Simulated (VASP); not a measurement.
# Al2Au (Fm-3m) in VASP: a series of runs

Runs on Al2Au. Level: PBEsol. Tasks: single point, relaxation of cell and atoms.

All numbers are computed with VASP 6.6.1; they aren't measurements. Logs are shortened: lines on timing, memory, paths and dates and some standing lists are left out, and cuts for length are marked.

**1. The cell of the first run**

Symmetry: Fm-3m, No. 225, cubic system. Conventional cell: a = 6.003 Å, b = 6.003 Å, c = 6.003 Å, α = 90.00°, β = 90.00°, γ = 90.00°. Within 3.4 Å of Al (site symmetry -43m) lie 4 Au at 2.60 Å and 6 Al at 3.00 Å. Within 3.4 Å of Au (site symmetry m-3m) lie 8 Al at 2.60 Å.

**2. Single point, PBEsol**

Contents of INCAR:

```
SYSTEM = Al2Au
PREC = Accurate ; ENCUT = 500
EDIFF = 1E-6 ; ISMEAR = -1
SIGMA = 0.1 ; LREAL = .False.
LASPH = .True. ; NELM = 120
ALGO = Normal ; ISIF = 2
LWAVE = .False. ; LCHARG = .False.
GGA = PS ; NBANDS = 16
GGA_COMPAT = .False.
```

Contents of KPOINTS:

```
Automatic mesh
0
Gamma
  12 12 12
  0 0 0
```

Contents of POSCAR:

```
Al2Au
1.0
    3.0015531865      3.0015531865      0.0000000000
   -3.0015531865      3.0015531865      0.0000000000
    0.0000000000      3.0015531865      3.0015531865
Al Au
2 1
Direct
    0.2500000000      0.7500000000      0.5000000000
    0.7500000000      0.2500000000      0.5000000000
    0.0000000000      0.0000000000      0.0000000000
```

Potentials or basis: VASP PAW PBE potentials, release 64 (Al, Au).

Command:

```bash
$ cat potpaw_PBE.64/Al/POTCAR potpaw_PBE.64/Au/POTCAR > POTCAR
$ mpirun -np 1 vasp_std > vasp.out
```

OUTCAR:

```text
SYSTEM = Al2Au
   PREC = Accurate
   ENCUT = 500
   EDIFF = 1E-6
   ISMEAR = -1
   LREAL = .False.
   LASPH = .True.
   NELM = 120
   ISIF = 2
   GGA = PS

 ion  position               nearest neighbor table
   1  0.250  0.750  0.500-   3 2.60   3 2.60   3 2.60   3 2.60   2 3.00   2 3.00   2 3.00   2 3.00
                             2 3.00   2 3.00
   2  0.750  0.250  0.500-   3 2.60   3 2.60   3 2.60   3 2.60   1 3.00   1 3.00   1 3.00   1 3.00
                             1 3.00   1 3.00
   3  0.000  0.000  0.000-   2 2.60   1 2.60   1 2.60   2 2.60   1 2.60   2 2.60   2 2.60   1 2.60

  LATTYP: Found a face centered cubic cell.
 ALAT       =     6.0031063730

  Lattice vectors:

 A1 = (   0.0000000000,   3.0015531865,   3.0015531865)
 A2 = (   3.0015531865,   0.0000000000,   3.0015531865)
 A3 = (   3.0015531865,   3.0015531865,   0.0000000000)

Analysis of symmetry for initial positions (statically):
=====================================================================
 Subroutine PRICEL returns:
 Original cell was already a primitive cell.

 Routine SETGRP: Setting up the symmetry group for a
 face centered cubic supercell.

 Subroutine GETGRP returns: Found 48 space group operations
 (whereof 48 operations were pure point group operations)
 out of a pool of 48 trial point group operations.

The static configuration has the point symmetry O_h .

Analysis of symmetry for dynamics (positions and initial velocities):
=====================================================================
 Subroutine PRICEL returns:
 Original cell was already a primitive cell.

 Routine SETGRP: Setting up the symmetry group for a
 face centered cubic supercell.

 Subroutine GETGRP returns: Found 48 space group operations
 (whereof 48 operations were pure point group operations)
 out of a pool of 48 trial point group operations.

The dynamic configuration has the point symmetry O_h .

 Subroutine INISYM returns: Found 48 space group operations
 (whereof 48 operations are pure point group operations),
 and found     1 'primitive' translations

----------------------------------------------------------------------------------------

                                     Primitive cell

  volume of cell :      54.0839

  direct lattice vectors                    reciprocal lattice vectors
     3.001553186  3.001553186  0.000000000     0.166580423  0.166580423 -0.166580423
    -3.001553186  3.001553186  0.000000000    -0.166580423  0.166580423 -0.166580423
     0.000000000  3.001553186  3.001553186     0.000000000  0.000000000  0.333160846

  length of vectors
     4.244837225  4.244837225  4.244837225     0.288525756  0.288525756  0.333160846
[... 87 lines left out ...]
   IBRION =     -1    ionic relax: 0-MD 1-quasi-New 2-CG
   NFREE  =      0    steps in history (QN), initial steepest desc. (CG)
   ISIF   =      2    stress and relaxation
   ISYM   =      2    0-nonsym 1-usesym 2-fastsym
   POTIM  = 0.5000    time-step for ionic-motion
   TEBEG  =    0.0;   TEEND  =   0.0 temperature during run
   PSTRESS=    0.0 pullay stress
   NELECT =      17.0000    total number of electrons
   NUPDOWN=      -1.0000    fix difference up-down
   EMIN   =  10.00;   EMAX   =-10.00  energy-range for DOS
   EFERMI =   0.00;   METHOD = LEGACY
   ISMEAR =    -1;   SIGMA  =   0.10  broadening in eV -4-tet -1-fermi 0-gaus
   EFERMI_NEDOS =   21; number of points for ismear=-14 and -15
   IALGO  =     38    algorithm
   IMIX   =      4    mixing-type and parameters
     AMIX     =   0.40;   BMIX     =  1.00
     AMIX_MAG =   1.60;   BMIX_MAG =  1.00
  volume/ion in A,a.u.               =      18.03       121.66
  Fermi-wavevector in a.u.,A,eV,Ry     =   1.113102  2.103458 16.857575  1.238997
  Thomas-Fermi vector in A             =   2.249684
   LORBIT       =      0    0 simple, 1 ext, 2 COOP (PROOUT), +10 PAW based schemes
   GGA     = PS    functional components
   LHFCALC =     F    Hartree Fock is set to
   AEXX    =    0.0000 exact exchange contribution
   IVDW    =     0    specifies the selected vdW correction
   LEPSILON=     F    determine dielectric tensor
   LRPA    =     F    only Hartree local field effects (RPA)
 non-spin polarized calculation
  energy-cutoff  :      500.00
  volume of cell :       54.08
 maximum number of plane-waves:      1391
   NGX = 15   NGY = 15   NGZ = 15

 number of electron      17.0000001 magnetization

 Free energy of the ion-electron system (eV)
  ---------------------------------------------------
  ext. energy  EPLUGINS =         0.00000000
  ---------------------------------------------------
  free energy    TOTEN  =       -13.49096990 eV

  energy without entropy =      -13.46107035  energy(sigma->0) =      -13.47602012

 E-fermi :   7.6893     XC(G=0): -10.6327

 val. band max:        7.6591865418   @ k =   0.1667   0.1667   0.0833
 cond. band min:       7.7000681560   @ k =   0.2500   0.0833   0.0000
 fundamental gap:      0.0408816142
 Fermi energy:         7.6893367031

 k-point     1 :       0.0000    0.0000    0.0000
  band No.  band energies     occupation
      1      -2.8807      2.00000
      2       1.0746      2.00000
      3       1.0746      2.00000
      4       1.0746      2.00000
      5       2.0339      2.00000
      6       2.0339      2.00000
[... 433 lines left out ...]
      3       1.3696      2.00000
      4       1.4270      2.00000
      5       2.0035      2.00000
      6       2.1917      2.00000
[... 8 lines left out ...]
     15      16.9313      0.00000
     16      17.3191      0.00000

 [... further k-points ...]

------------------------ aborting loop because EDIFF is reached ----------------------------------------

  FORCE on cell =-STRESS in cart. coord.  units (eV):
  Direction    XX          YY          ZZ          XY          YZ          ZX
  --------------------------------------------------------------------------------------
  -------------------------------------------------------------------------------------
  Total       -0.0578328     -0.0578328     -0.0578328     -0.0000000     -0.0000000      0.0000000
  in kB       -1.7132336     -1.7132336     -1.7132336     -0.0000000     -0.0000000      0.0000000
  external PRESSURE =      -1.7132336 kB  Pullay stress =       0.0000000 kB

 VOLUME and BASIS-vectors are now :
 -----------------------------------------------------------------------------
  energy-cutoff  :      500.00
  volume of cell :       54.08
      direct lattice vectors                 reciprocal lattice vectors
     3.001553186  3.001553186  0.000000000     0.166580423  0.166580423 -0.166580423
    -3.001553186  3.001553186  0.000000000    -0.166580423  0.166580423 -0.166580423
     0.000000000  3.001553186  3.001553186     0.000000000  0.000000000  0.333160846

 POSITION                                       TOTAL-FORCE (eV/Angst)
 -----------------------------------------------------------------------------------
     -1.50078      4.50233      1.50078         0.000000      0.000000     -0.000000
      1.50078      4.50233      1.50078        -0.000000      0.000000      0.000000
      0.00000      0.00000      0.00000         0.000000     -0.000000      0.000000
 -----------------------------------------------------------------------------------
    total drift:                               -0.000000     -0.000000      0.000000

  FREE ENERGIE OF THE ION-ELECTRON SYSTEM (eV)
  ---------------------------------------------------
  free  energy   TOTEN  =       -13.4909698994 eV

  energy  without entropy=      -13.4610703453  energy(sigma->0) =      -13.47602012
```

OSZICAR:

```text
N       E                     dE             d eps       ncg     rms          rms(c)
DAV:   1     0.523693413273E+02    0.52369E+02   -0.68335E+03  2352   0.854E+02
DAV:   2    -0.135325706431E+02   -0.65902E+02   -0.60120E+02  2872   0.167E+02
DAV:   3    -0.148680433310E+02   -0.13355E+01   -0.13305E+01  2936   0.229E+01
DAV:   4    -0.148786998623E+02   -0.10657E-01   -0.10655E-01  2744   0.235E+00
DAV:   5    -0.148788934830E+02   -0.19362E-03   -0.19362E-03  3016   0.327E-01    0.931E+00
DAV:   6    -0.136188077442E+02    0.12601E+01   -0.48994E+00  2648   0.221E+01    0.391E+00
DAV:   7    -0.135276440923E+02    0.91164E-01   -0.22817E-01  2424   0.480E+00    0.179E+00
DAV:   8    -0.134924597724E+02    0.35184E-01   -0.23860E-02  2792   0.935E-01    0.417E-01
DAV:   9    -0.134909205880E+02    0.15392E-02   -0.27114E-03  2768   0.505E-01    0.196E-01
DAV:  10    -0.134909753375E+02   -0.54750E-04   -0.13016E-04  2728   0.768E-02    0.346E-02
DAV:  11    -0.134909699112E+02    0.54264E-05   -0.62624E-06  2888   0.198E-02    0.126E-02
DAV:  12    -0.134909698994E+02    0.11761E-07   -0.85778E-07  2008   0.666E-03
   1 F= -.13490970E+02 E0= -.13476020E+02  d E =-.298996E-01
```

Wall time 38 s (1 thread of Intel Xeon (Emerald Rapids), shared host); peak memory 0.21 GiB.

Results:

```
Free energy            : -13.4910 eV
Pressure               : -0.2 GPa
Band gap on the k mesh : zero (an odd number of electrons rules out a gap without spin polarisation)
```

Caveat: the PAW data sets were made with another functional, which shifts forces and pressure a little; spin-orbit coupling is left out, which moves the levels of the heavy elements.

[end of part 1 of 2]

The gap in the log of VASP goes by the Fermi energy; the results here count the filled bands.